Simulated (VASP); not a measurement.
# SnC30 (a cell with a defect) in VASP: a series of runs

The runs below take SnC30 (a cell with a defect) through single point, with PBE.

Program: VASP 6.6.1. These are calculated values, not measurements. Logs are shortened: lines on timing, memory, paths and dates and some standing lists are left out, and cuts for length are marked.

### 1 The cell of the first run

The cell holds a defect, 31 atoms: a = 6.186 Å, b = 6.186 Å, c = 6.186 Å, α = 109.47°, β = 109.47°, γ = 109.47°.

### 2 Single point, PBE

File INCAR:

```
SYSTEM = SnC30
PREC = Accurate
ENCUT = 520
EDIFF = 1E-6
ISMEAR = 0
SIGMA = 0.01
LREAL = Auto
LASPH = .TRUE.
NELM = 120
ALGO = Normal
ISIF = 2
LWAVE = .FALSE.
LCHARG = .FALSE.
GGA = PE
NBANDS = 88
NELECT = 136.0
GGA_COMPAT = .FALSE.
```

File KPOINTS:

```
Automatic mesh
0
Gamma
  1 1 1
  0.25 0.25 0.25
```

File POSCAR:

```
SnC30
1.0
   -3.5716218700      3.5716218700      3.5716218700
    3.5716218700     -3.5716218700      3.5716218700
    3.5716218700      3.5716218700     -3.5716218700
C Sn
30 1
Direct
    0.0037813510      0.0028868679      0.0051453718
    0.0037473943      0.2547339745      0.7532319894
   -0.0030253516      0.5009811829      0.5058463399
   -0.0030271199      0.7554667018      0.2513768526
    0.2542824728      0.0055112501      0.7559221247
    0.2500242137      0.2479339850      0.5058661569
    0.2499871721      0.7554504719     -0.0016863419
    0.4988419942      0.0279895221      0.5002155852
    0.5045085120      0.2479485317      0.2514154635
    0.5044729690      0.5009566832     -0.0016722902
    0.4988792607      0.7498317625      0.7784108758
    0.7545671297      0.0055166579      0.2556402383
    0.7519016700      0.2547343245      0.0051144177
    0.7545656524      0.5053065819      0.7559381851
    0.7770307495      0.7497867009      0.5001783545
    0.0035875367      0.0026864668      0.7530769418
    0.0009338652      0.2518850005      0.5025246707
   -0.0215201869      0.5076267514      0.2580089733
    0.0009363985      0.7521904632      0.0022952474
    0.2509715806      0.0094861868      0.5068307625
    0.2566902063      0.2294525690      0.2580403931
    0.2566089061      0.5076074460     -0.0201756856
    0.2509757568      0.7564181820      0.7598646329
    0.5054959700      0.0094902351      0.2523384919
    0.5011998750      0.2519040240      0.0023064353
    0.5054495153      0.5019487321      0.7598989970
    0.7517417190      0.0027270709      0.0049852806
    0.7517081217      0.2545752474      0.7530660936
    0.7585252044      0.5019407598      0.5068133249
    0.7585088759      0.7564031437      0.2523299401
    0.3778146377      0.6287590207      0.3791722246
```

Potentials or basis: VASP PAW PBE potentials, release 64 (C, Sn_d).

Launch:

```console
$ cat potpaw_PBE.64/C/POTCAR potpaw_PBE.64/Sn_d/POTCAR > POTCAR
$ mpirun -np 1 vasp_std > vasp.out
```

OUTCAR:

```text
SYSTEM = SnC30
   PREC = Accurate
   ENCUT = 520
   EDIFF = 1E-6
   ISMEAR = 0
   LREAL = Auto
   LASPH = .TRUE.
   NELM = 120
   ISIF = 2
   GGA = PE
   NELECT = 136.0

 ion  position               nearest neighbor table
   1  0.004  0.003  0.005-  21 1.52  19 1.54  27 1.56  16 1.56
   2  0.004  0.255  0.753-  22 1.52  17 1.54  28 1.56  16 1.56
   3  0.997  0.501  0.506-  29 1.48  18 1.51  17 1.54  23 1.57  31 2.68
   4  0.997  0.755  0.251-  30 1.48  18 1.51  19 1.54  20 1.57  31 2.68
   5  0.254  0.006  0.756-  25 1.53  16 1.54  23 1.54  20 1.54
   6  0.250  0.248  0.506-  20 1.48  21 1.51  17 1.54  26 1.57  31 2.68
   7  0.250  0.755  0.998-  23 1.48  22 1.51  19 1.54  24 1.57  31 2.68
   8  0.499  0.028  0.500-  20 1.51  24 1.51  28 1.52  31 2.09
   9  0.505  0.248  0.251-  24 1.48  21 1.51  25 1.54  29 1.57  31 2.68
  10  0.504  0.501  0.998-  26 1.48  22 1.51  25 1.54  30 1.57  31 2.68
  11  0.499  0.750  0.778-  26 1.51  23 1.51  27 1.52  31 2.09
  12  0.755  0.006  0.256-  17 1.53  27 1.54  24 1.54  30 1.54
  13  0.752  0.255  0.005-  18 1.52  25 1.54  27 1.56  28 1.56
  14  0.755  0.505  0.756-  19 1.53  28 1.54  26 1.54  29 1.54
  15  0.777  0.750  0.500-  30 1.51  29 1.51  16 1.52  31 2.09
  16  0.004  0.003  0.753-  15 1.52   5 1.54   1 1.56   2 1.56
  17  0.001  0.252  0.503-  12 1.53   2 1.54   6 1.54   3 1.54
  18  0.978  0.508  0.258-   4 1.51   3 1.51  13 1.52  31 2.09
  19  0.001  0.752  0.002-  14 1.53   1 1.54   7 1.54   4 1.54
  20  0.251  0.009  0.507-   6 1.48   8 1.51   5 1.54   4 1.57  31 2.68
  21  0.257  0.229  0.258-   9 1.51   6 1.51   1 1.52  31 2.09
  22  0.257  0.508  0.980-   7 1.51  10 1.51   2 1.52  31 2.09
  23  0.251  0.756  0.760-   7 1.48  11 1.51   5 1.54   3 1.57  31 2.68
  24  0.505  0.009  0.252-   9 1.48   8 1.51  12 1.54   7 1.57  31 2.68
  25  0.501  0.252  0.002-   5 1.53  13 1.54  10 1.54   9 1.54
  26  0.505  0.502  0.760-  10 1.48  11 1.51  14 1.54   6 1.57  31 2.68
  27  0.752  0.003  0.005-  11 1.52  12 1.54  13 1.56   1 1.56
  28  0.752  0.255  0.753-   8 1.52  14 1.54  13 1.56   2 1.56
  29  0.759  0.502  0.507-   3 1.48  15 1.51  14 1.54   9 1.57  31 2.68
  30  0.759  0.756  0.252-   4 1.48  15 1.51  12 1.54  10 1.57  31 2.68
  31  0.378  0.629  0.379-  15 2.09  11 2.09   8 2.09  21 2.09  18 2.09  22 2.09  23 2.68  29 2.68
                            30 2.68  26 2.68   9 2.68  10 2.68   3 2.68   6 2.68  24 2.68  20 2.68

  LATTYP: Found a body centered cubic cell.
 ALAT       =     7.1432437400

  Lattice vectors:

 A1 = (  -3.5716218700,   3.5716218700,   3.5716218700)
 A2 = (   3.5716218700,  -3.5716218700,   3.5716218700)
 A3 = (   3.5716218700,   3.5716218700,  -3.5716218700)

Analysis of symmetry for initial positions (statically):
=====================================================================
 Subroutine PRICEL returns:
 Original cell was already a primitive cell.

 Routine SETGRP: Setting up the symmetry group for a
 body centered cubic supercell.

 Subroutine GETGRP returns: Found  1 space group operations
 (whereof  1 operations were pure point group operations)
 out of a pool of 48 trial point group operations.

The static configuration has the point symmetry C_1 .

Analysis of symmetry for dynamics (positions and initial velocities):
=====================================================================
 Subroutine PRICEL returns:
 Original cell was already a primitive cell.

 Routine SETGRP: Setting up the symmetry group for a
 body centered cubic supercell.

 Subroutine GETGRP returns: Found  1 space group operations
 (whereof  1 operations were pure point group operations)
 out of a pool of 48 trial point group operations.

The dynamic configuration has the point symmetry C_1 .

 Subroutine INISYM returns: Found  1 space group operations
 (whereof  1 operations are pure point group operations),
 and found     1 'primitive' translations

----------------------------------------------------------------------------------------

                                     Primitive cell

  volume of cell :     182.2453

  direct lattice vectors                    reciprocal lattice vectors
    -3.571621870  3.571621870  3.571621870     0.000000000  0.139992423  0.139992423
     3.571621870 -3.571621870  3.571621870     0.139992423  0.000000000  0.139992423
     3.571621870  3.571621870 -3.571621870     0.139992423  0.139992423  0.000000000

  length of vectors
     6.186230544  6.186230544  6.186230544     0.197979183  0.197979183  0.197979183

  position of ions in fractional coordinates (direct lattice)
     0.003781351  0.002886868  0.005145372
     0.003747394  0.254733974  0.753231989
     0.996974648  0.500981183  0.505846340
     0.996972880  0.755466702  0.251376853
     0.254282473  0.005511250  0.755922125
     0.250024214  0.247933985  0.505866157
[... 23 lines left out ...]
     0.758508876  0.756403144  0.252329940
     0.377814638  0.628759021  0.379172225

  ion indices of the primitive-cell ions
   primitive index   ion index
                 1           1
                 2           2
                 3           3
                 4           4
                 5           5
                 6           6
[... 23 lines left out ...]
                30          30
                31          31

----------------------------------------------------------------------------------------

 KPOINTS: Automatic mesh

Automatic generation of k-mesh.
 Grid dimensions read from file:
 generate k-points for:    1    1    1

 Generating k-lattice:

  Cartesian coordinates                     Fractional coordinates (reciprocal lattice)
     0.000000000  0.139992423  0.139992423     1.000000000  0.000000000  0.000000000
     0.139992423  0.000000000  0.139992423     0.000000000  1.000000000  0.000000000
     0.139992423  0.139992423  0.000000000     0.000000000  0.000000000  1.000000000

  Length of vectors
     0.197979183  0.197979183  0.197979183

  Shift w.r.t. Gamma in fractional coordinates (k-lattice)
     0.250000000  0.250000000  0.250000000

 Subroutine IBZKPT returns following result:
 ===========================================

 Found      1 irreducible k-points:

 Following reciprocal coordinates:
            Coordinates               Weight
  0.250000  0.250000  0.250000      2.000000
   k-points           NKPTS =      1   k-points in BZ     NKDIM =      1   number of bands    NBANDS=     88
   number of dos      NEDOS =    301   number of ions     NIONS =     31
   total plane-waves  NPLWV = 110592
   dimension x,y,z NGX =    48 NGY =   48 NGZ =   48
   dimension x,y,z NGXF=    96 NGYF=   96 NGZF=   96
   ions per type =              30   1
   NGX,Y,Z   is equivalent  to a cutoff of  12.90, 12.90, 12.90 a.u.
   NGXF,Y,Z  is equivalent  to a cutoff of  25.80, 25.80, 25.80 a.u.
 SYSTEM =  SnC30
   PREC   = accura    normal or accurate (medium, high low for compatibility)
   ISTART =      0    job   : 0-new  1-cont  2-samecut
   ICHARG =      2    charge: 1-file 2-atom 10-const
   ISPIN  =      1    spin polarized calculation?
   LNONCOLLINEAR =      F non collinear calculations
   LSORBIT =      F    spin-orbit coupling
   LASPH  =      T    aspherical Exc in radial PAW
   ENCUT  =  520.0 eV  38.22 Ry    6.18 a.u.  11.50 11.50 11.50*2*pi/ulx,y,z
   NELM   =    120;   NELMIN=  2; NELMDL= -5     # of ELM steps
   EDIFF  = 0.1E-05   stopping-criterion for ELM
   LREAL  =      T    real-space projection
   EDIFFG = 0.1E-04   stopping-criterion for IOM
   NSW    =      0    number of steps for IOM
   IBRION =     -1    ionic relax: 0-MD 1-quasi-New 2-CG
   NFREE  =      0    steps in history (QN), initial steepest desc. (CG)
   ISIF   =      2    stress and relaxation
   ISYM   =      2    0-nonsym 1-usesym 2-fastsym
   POTIM  = 0.5000    time-step for ionic-motion
   TEBEG  =    0.0;   TEEND  =   0.0 temperature during run
   PSTRESS=    0.0 pullay stress
   NELECT =     136.0000    total number of electrons
   NUPDOWN=      -1.0000    fix difference up-down
   EMIN   =  10.00;   EMAX   =-10.00  energy-range for DOS
   EFERMI =   0.00;   METHOD = LEGACY
   ISMEAR =     0;   SIGMA  =   0.01  broadening in eV -4-tet -1-fermi 0-gaus
   EFERMI_NEDOS =   21; number of points for ismear=-14 and -15
   IALGO  =     38    algorithm
   IMIX   =      4    mixing-type and parameters
     AMIX     =   0.40;   BMIX     =  1.00
     AMIX_MAG =   1.60;   BMIX_MAG =  1.00
  volume/ion in A,a.u.               =       5.88        39.67
  Fermi-wavevector in a.u.,A,eV,Ry     =   1.484918  2.806087 30.000575  2.204980
  Thomas-Fermi vector in A             =   2.598394
   LORBIT       =      0    0 simple, 1 ext, 2 COOP (PROOUT), +10 PAW based schemes
   GGA     = PE    functional components
   LHFCALC =     F    Hartree Fock is set to
   AEXX    =    0.0000 exact exchange contribution
   IVDW    =     0    specifies the selected vdW correction
   LEPSILON=     F    determine dielectric tensor
   LRPA    =     F    only Hartree local field effects (RPA)
 non-spin polarized calculation
 Gauss-broadening in eV      SIGMA  =   0.01
  energy-cutoff  :      520.00
  volume of cell :      182.25
 maximum number of plane-waves:      4904
 NGX is ok and might be reduce to    48

 number of electron     136.0000000 magnetization

 Free energy of the ion-electron system (eV)
  ---------------------------------------------------
  ext. energy  EPLUGINS =         0.00000000
  ---------------------------------------------------
  free energy    TOTEN  =      -240.90108141 eV

  energy without entropy =     -240.90108141  energy(sigma->0) =     -240.90108141

 E-fermi :  12.0312     XC(G=0): -13.4147

 val. band max:       11.9396369594   @ k =   0.2500   0.2500   0.2500
 cond. band min:      15.8426142158   @ k =   0.2500   0.2500   0.2500
 fundamental gap:      3.9029772563
 Fermi energy:        12.0312013863

 k-point     1 :       0.2500    0.2500    0.2500
  band No.  band energies     occupation
      1     -10.1810      2.00000
      2     -10.1809      2.00000
      3      -9.7690      2.00000
      4      -9.7690      2.00000
      5      -9.7296      2.00000
      6      -9.6397      2.00000
[... 72 lines left out ...]
     79      17.2554      0.00000
     80      17.2561      0.00000
 [bands above 80 left out]

------------------------ aborting loop because EDIFF is reached ----------------------------------------

  FORCE on cell =-STRESS in cart. coord.  units (eV):
  Direction    XX          YY          ZZ          XY          YZ          ZX
  --------------------------------------------------------------------------------------
  -------------------------------------------------------------------------------------
  Total       61.4735803     61.4365976     61.4057804    -14.3258194    -14.3343892    -14.3237570
  in kB      540.4340176    540.1088909    539.8379674   -125.9428865   -126.0182261   -125.9247551
  external PRESSURE =     540.1269586 kB  Pullay stress =       0.0000000 kB

 VOLUME and BASIS-vectors are now :
 -----------------------------------------------------------------------------
  energy-cutoff  :      520.00
  volume of cell :      182.25
      direct lattice vectors                 reciprocal lattice vectors
    -3.571621870  3.571621870  3.571621870     0.000000000  0.139992423  0.139992423
     3.571621870 -3.571621870  3.571621870     0.139992423  0.000000000  0.139992423
     3.571621870  3.571621870 -3.571621870     0.139992423  0.139992423  0.000000000

 POSITION                                       TOTAL-FORCE (eV/Angst)
 -----------------------------------------------------------------------------------
      0.01518      0.02157      0.00544         0.021480     -0.009939      0.017604
      3.58669      1.79383     -1.76706         0.021658      0.019910     -0.009157
      0.03519      3.57819      3.54344        -0.007829      0.010887     -0.002931
      0.03525      1.76039      5.36123        -0.007027     -0.003629      0.009457
      1.81135      3.58838     -1.77198        -0.010530     -0.002071      0.001800
      1.79930      1.81423     -0.02824         0.010962     -0.010120     -0.000182
[... 23 lines left out ...]
      0.89371      0.90875      4.50947         0.008183     -0.008025      0.003104
      2.25054      0.45798      2.24084        -0.001120     -0.002277      0.003212
 -----------------------------------------------------------------------------------
    total drift:                                0.108271      0.066274      0.075698

  FREE ENERGIE OF THE ION-ELECTRON SYSTEM (eV)
  ---------------------------------------------------
  free  energy   TOTEN  =      -240.9010814102 eV

  energy  without entropy=     -240.9010814102  energy(sigma->0) =     -240.90108141
```

It took 56 s on 1 thread of Intel Xeon (Emerald Rapids), shared host; peak memory 0.31 GiB.

Results:

```
Free energy   : -240.9011 eV
Largest force : 0.036 eV/Å
```

Forces in eV/Å, atoms in the order of the input:
```
C    0.021 -0.010  0.018
C    0.022  0.020 -0.009
C   -0.008  0.011 -0.003
C   -0.007 -0.004  0.009
C   -0.011 -0.002  0.002
C    0.011 -0.010  0.000
C    0.011 -0.002  0.000
C   -0.024 -0.006 -0.022
C   -0.013 -0.004  0.016
C   -0.003  0.014 -0.003
C   -0.023 -0.026 -0.008
C    0.001 -0.004 -0.013
C   -0.002  0.015  0.016
C   -0.008 -0.011 -0.007
C    0.000 -0.020 -0.022
C    0.013 -0.016 -0.016
C    0.008  0.006  0.010
C   -0.002  0.020  0.020
C    0.004  0.013  0.003
C   -0.005  0.007 -0.009
C    0.023 -0.008  0.016
C    0.017  0.023  0.001
C    0.002 -0.010  0.006
C   -0.004  0.005 -0.010
C    0.008  0.003  0.000
C   -0.012  0.000  0.010
C   -0.024 -0.013  0.012
C   -0.015  0.017 -0.015
C    0.012  0.000 -0.010
C    0.008 -0.008  0.003
Sn  -0.001 -0.002  0.003
```

Levels at points of the mesh, in eV from the Fermi level:
```csv
k point,band 64,band 65,band 66,band 67,band 68,band 69,band 70,band 71,band 72,band 73
"(0.25, 0.25, 0.25)",-3.57,-2.09,-2.09,-0.09,-0.09,3.81,4.09,4.09,4.14,4.32
```

Caveat: the k points lie up to 1.24 Å⁻¹ apart, too coarse for converged energies, forces and pressures; the cell carries a net charge on a neutralising background, which shifts energy and pressure; the cell is charged against a uniform background, so pressure and absolute levels hang on convention; spin-orbit coupling is left out, which moves the levels of the heavy elements.

(Part 1 of 2 ends here.)
